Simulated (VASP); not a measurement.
# C3NH in VASP: single point with PBE

Aim: the single point of C3NH with PBE.

Everything below comes from runs of VASP 6.6.1. Logs are shortened: lines on timing, memory, paths and dates and some standing lists are left out, and cuts for length are marked.

### Step 1. The cell of the first run

The cell holds a molecule in a box, 5 atoms: a = 10.000 Å, b = 14.000 Å, c = 10.000 Å, α = 90.00°, β = 90.00°, γ = 90.00°.

### Step 2. Single point, PBE

File INCAR:

```
SYSTEM = HC3N
ADDGRID = .FALSE.
ALGO = Normal
EDIFF = 1E-6
EFERMI = MIDGAP
ENCUT = 520
GGA = PE
GGA_COMPAT = .FALSE.
ISIF = 0
ISMEAR = 0
LASPH = .TRUE.
LCHARG = .FALSE.
LREAL = .FALSE.
LWAVE = .FALSE.
NBANDS = 22
NELM = 120
NELMDL = -8
PREC = Accurate
SIGMA = 0.03
```

File KPOINTS:

```
k-points
0
Gamma
  1 1 1
```

File POSCAR:

```
HC3N
1.0
   10.0000000000      0.0000000000      0.0000000000
    0.0000000000     14.0000000000      0.0000000000
    0.0000000000      0.0000000000     10.0000000000
C N H
3 1 1
Direct
    0.4859950000      0.5951035700      0.5196450000
    0.4997450000      0.5105250000      0.5049750000
    0.5155250000      0.4141321400      0.4882650000
    0.5288850000      0.3328607100      0.4742050000
    0.4737150000      0.6701392900      0.5325950000
```

Potentials or basis: VASP PAW PBE potentials, release 64 (C, N, H).

Command:

```console
cat potpaw_PBE.64/C/POTCAR potpaw_PBE.64/N/POTCAR potpaw_PBE.64/H/POTCAR > POTCAR
mpirun -np 1 vasp_gam > vasp.out
```

OUTCAR:

```text
SYSTEM = HC3N
   EDIFF = 1E-6
   EFERMI = MIDGAP
   ENCUT = 520
   GGA = PE
   ISIF = 0
   ISMEAR = 0
   LASPH = .TRUE.
   LREAL = .FALSE.
   NELM = 120
   NELMDL = -8
   PREC = Accurate

 Found      1 irreducible k-points:

 Following reciprocal coordinates:
            Coordinates               Weight
  0.000000  0.000000  0.000000      1.000000
   k-points           NKPTS =      1   k-points in BZ     NKDIM =      1   number of bands    NBANDS=     22
   number of dos      NEDOS =    301   number of ions     NIONS =      5
   total plane-waves  NPLWV = 691200
   dimension x,y,z NGX =    80 NGY =  108 NGZ =   80
   dimension x,y,z NGXF=   160 NGYF=  216 NGZF=  160
   ions per type =               3   1   1
   NGX,Y,Z   is equivalent  to a cutoff of  13.30, 12.82, 13.30 a.u.
   NGXF,Y,Z  is equivalent  to a cutoff of  26.60, 25.65, 26.60 a.u.
 SYSTEM =  HC3N
   PREC   = accura    normal or accurate (medium, high low for compatibility)
   ISTART =      0    job   : 0-new  1-cont  2-samecut
   ICHARG =      2    charge: 1-file 2-atom 10-const
   ISPIN  =      1    spin polarized calculation?
   LNONCOLLINEAR =      F non collinear calculations
   LSORBIT =      F    spin-orbit coupling
   LASPH  =      T    aspherical Exc in radial PAW
   ENCUT  =  520.0 eV  38.22 Ry    6.18 a.u.  18.59 26.03 18.59*2*pi/ulx,y,z
   NELM   =    120;   NELMIN=  2; NELMDL= -8     # of ELM steps
   EDIFF  = 0.1E-05   stopping-criterion for ELM
   LREAL  =      F    real-space projection
   EDIFFG = 0.1E-04   stopping-criterion for IOM
   NSW    =      0    number of steps for IOM
   IBRION =     -1    ionic relax: 0-MD 1-quasi-New 2-CG
   NFREE  =      0    steps in history (QN), initial steepest desc. (CG)
   ISIF   =      0    stress and relaxation
   ISYM   =      2    0-nonsym 1-usesym 2-fastsym
   POTIM  = 0.5000    time-step for ionic-motion
   TEBEG  =    0.0;   TEEND  =   0.0 temperature during run

   SCALEE = 1.0000    scale energy and forces
   PSTRESS=    0.0 pullay stress
   NELECT =      18.0000    total number of electrons
   NUPDOWN=      -1.0000    fix difference up-down
   EMIN   =  10.00;   EMAX   =-10.00  energy-range for DOS
   EFERMI =   0.00;   METHOD = MIDGAP
   ISMEAR =     0;   SIGMA  =   0.03  broadening in eV -4-tet -1-fermi 0-gaus
   EFERMI_NEDOS =   21; number of points for ismear=-14 and -15
   IALGO  =     38    algorithm
   IMIX   =      4    mixing-type and parameters
     AMIX     =   0.40;   BMIX     =  1.00
     AMIX_MAG =   1.60;   BMIX_MAG =  1.00
  volume/ion in A,a.u.               =     280.00      1889.53
  Fermi-wavevector in a.u.,A,eV,Ry     =   0.383521  0.724750  2.001263  0.147089
  Thomas-Fermi vector in A             =   1.320531
   LORBIT       =      0    0 simple, 1 ext, 2 COOP (PROOUT), +10 PAW based schemes
   GGA     = PE    functional components
   LHFCALC =     F    Hartree Fock is set to
   AEXX    =    0.0000 exact exchange contribution
   IVDW    =     0    specifies the selected vdW correction
   LEPSILON=     F    determine dielectric tensor
   LRPA    =     F    only Hartree local field effects (RPA)

   CSHIFT  =0.1000    complex shift for real part using Kramers Kronig

   OMEGAMAX=  -1.0    maximum frequency
 non-spin polarized calculation
 Gauss-broadening in eV      SIGMA  =   0.03
  energy-cutoff  :      520.00
  volume of cell :     1400.00
 maximum number of plane-waves:     18825
 NGX is ok and might be reduce to    80

 number of electron      18.0000002 magnetization

 Free energy of the ion-electron system (eV)
  ---------------------------------------------------
  ext. energy  EPLUGINS =         0.00000000
  ---------------------------------------------------
  free energy    TOTEN  =       -35.81848899 eV

  energy without entropy =      -35.81848899  energy(sigma->0) =      -35.81848899

 E-fermi :  -5.0189     XC(G=0):  -0.7829

 val. band max:       -7.6410653397   @ k =   0.0000   0.0000   0.0000
 cond. band min:      -2.3966669126   @ k =   0.0000   0.0000   0.0000
 fundamental gap:      5.2443984271
 Fermi energy:        -5.0188661261

 k-point     1 :       0.0000    0.0000    0.0000
  band No.  band energies     occupation
      1     -23.1536      2.00000
      2     -20.0705      2.00000
      3     -16.8223      2.00000
      4     -13.6504      2.00000
      5      -9.8849      2.00000
      6      -9.8848      2.00000
      7      -8.9712      2.00000
      8      -7.6411      2.00000
      9      -7.6411      2.00000
     10      -2.3967      0.00000
     11      -2.3966      0.00000
     12      -0.4178      0.00000
     13       0.1903      0.00000
     14       0.6254      0.00000
     15       1.0046      0.00000
     16       1.0296      0.00000
     17       1.1632      0.00000
     18       1.2646      0.00000
     19       1.6095      0.00000
     20       1.7201      0.00000
     21       1.8112      0.00000
 [bands above 21 left out]

------------------------ aborting loop because EDIFF is reached ----------------------------------------

 VOLUME and BASIS-vectors are now :
 -----------------------------------------------------------------------------
  energy-cutoff  :      520.00
  volume of cell :     1400.00
      direct lattice vectors                 reciprocal lattice vectors
    10.000000000  0.000000000  0.000000000     0.100000000  0.000000000  0.000000000
     0.000000000 14.000000000  0.000000000     0.000000000  0.071428571  0.000000000
     0.000000000  0.000000000 10.000000000     0.000000000  0.000000000  0.100000000

 POSITION                                       TOTAL-FORCE (eV/Angst)
 -----------------------------------------------------------------------------------
      4.85995      8.33145      5.19645        -0.122104      1.033897      0.126601
      4.99745      7.14735      5.04975         0.148733     -1.267610     -0.156987
      5.15525      5.79785      4.88265        -0.242305      2.067393      0.257277
      5.28885      4.66005      4.74205         0.236525     -2.021566     -0.250552
      4.73715      9.38195      5.32595        -0.020850      0.187886      0.023661
 -----------------------------------------------------------------------------------
    total drift:                                0.000125      0.000737     -0.000212

  FREE ENERGIE OF THE ION-ELECTRON SYSTEM (eV)
  ---------------------------------------------------
  free  energy   TOTEN  =       -35.8184889889 eV

  energy  without entropy=      -35.8184889889  energy(sigma->0) =      -35.81848899
```

Wall time 6.4 min (1 thread of AMD EPYC 7R43 (Zen 3), shared host); peak memory 1 GiB.

Results:

| Item | Value |
| --- | --- |
| Free energy | -35.8185 eV |
| Largest force | 2.097 eV/Å |
| Gap between the frontier levels | 5.24 eV |

Forces in eV/Å, atoms in the order of the input:
```
C   -0.122  1.034  0.127
C    0.149 -1.268 -0.157
C   -0.242  2.067  0.257
N    0.237 -2.022 -0.251
H   -0.021  0.188  0.024
```
